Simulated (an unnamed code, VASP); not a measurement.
## WS2 in VASP and in the unnamed code

The input INCAR:

```
PREC = Accurate ; ENCUT = 520
EDIFF = 1E-7 ; ISMEAR = 0
SIGMA = 0.02 ; LREAL = F
LASPH = T ; NELM = 60
ALGO = Normal ; ISIF = 2
LWAVE = F ; LCHARG = F
GGA = PS ; NBANDS = 20
```

Contents of KPOINTS:

```
regular mesh
0
Gamma
  12 12 2
```

POSCAR

```
WS2
1.0
    3.1457762274      0.0000000000      0.0000000000
   -1.5728881137      2.7243221276      0.0000000000
    0.0000000000      0.0000000000     17.7163250095
W S
1 2
Direct
    0.3333333333      0.6666666667      0.0000000000
    0.6666666667      0.3333333333      0.9115669597
    0.6666666667      0.3333333333      0.0884330403
```

Input for the unnamed code:

```yaml
crystal:
  lattice:
    - [3.1457762274, 0.0, 0.0]
    - [-1.5728881137, 2.7243221276, 0.0]
    - [0.0, 0.0, 17.7163250095]
  atoms:
    - { symbol: W, position: [0.3333333333, 0.6666666667, 0.0] }
    - { symbol: S, position: [0.6666666667, 0.3333333333, 0.9115669597] }
    - { symbol: S, position: [0.6666666667, 0.3333333333, 0.0884330403] }
basis:
  ecutwfc: 420
kpoints:
  mp_grid: { grid: [12, 12, 2] }
  band_path: { path: [VBM, CBM], npoints: 2 }
hamiltonian:
  xc: pbesol
scf:
  occupations: { method: gaussian, width: 0.02 }
output:
  forces: true
  stress: true
  eigenvalues: true
checkpoint:
  read: start.run
  write: ck
  compress: false
  write_wavefunctions: false
  write_every: 100000
```

Alike in both runs: task single point; functional PBEsol; k mesh 12 × 12 × 2; occupations gaussian, width 0.02 eV; no spin polarisation.

```csv
,VASP,unnamed code
version,VASP 6.6.1,unnamed code
potentials or method,"VASP PAW PBE potentials, release 64 (W_sv, S)","scalar-relativistic, plane waves, PAW"
plane-wave cutoff (eV),520,420
valence electrons in the cell,26,26
```

|  | VASP | unnamed code | unnamed code less VASP |
| --- | --- | --- | --- |
| gap on the k mesh at the Fermi level (eV) | 1.94 | 1.94 | -0.005 |
| least direct gap on the mesh (eV) | 1.94 | 1.94 | -0.005 |
| rms of the force components (eV/Å) | 0.011 | 0.001 | -0.0105 |

VASP's potentials were made for PBE, not for PBEsol. Atom by atom the forces differ by 0.011 eV/Å (rms over components).

Neither program's run includes spin-orbit coupling.

How long it took:

|  | VASP | unnamed code |
| --- | --- | --- |
| wall time | not given | 11 s |
| run on | 1 core | 1 thread |
| processor | AMD EPYC 7R43 (Zen 3) | Intel Xeon Platinum 8259CL (Skylake/Cascade Lake) |
| launch command | `mpirun -np 1 vasp_std > vasp.out` | `dft run input.yaml --threads 1 --pin off --max-ram 2560MiB --backend cpu --events-out ev --progress --plain --runs-dir out` |

Each time is that of a single run on a shared host, so it is rough. A run may also have computed things that aren't shown. The unnamed code was a development build. These times show the scale of the cost.
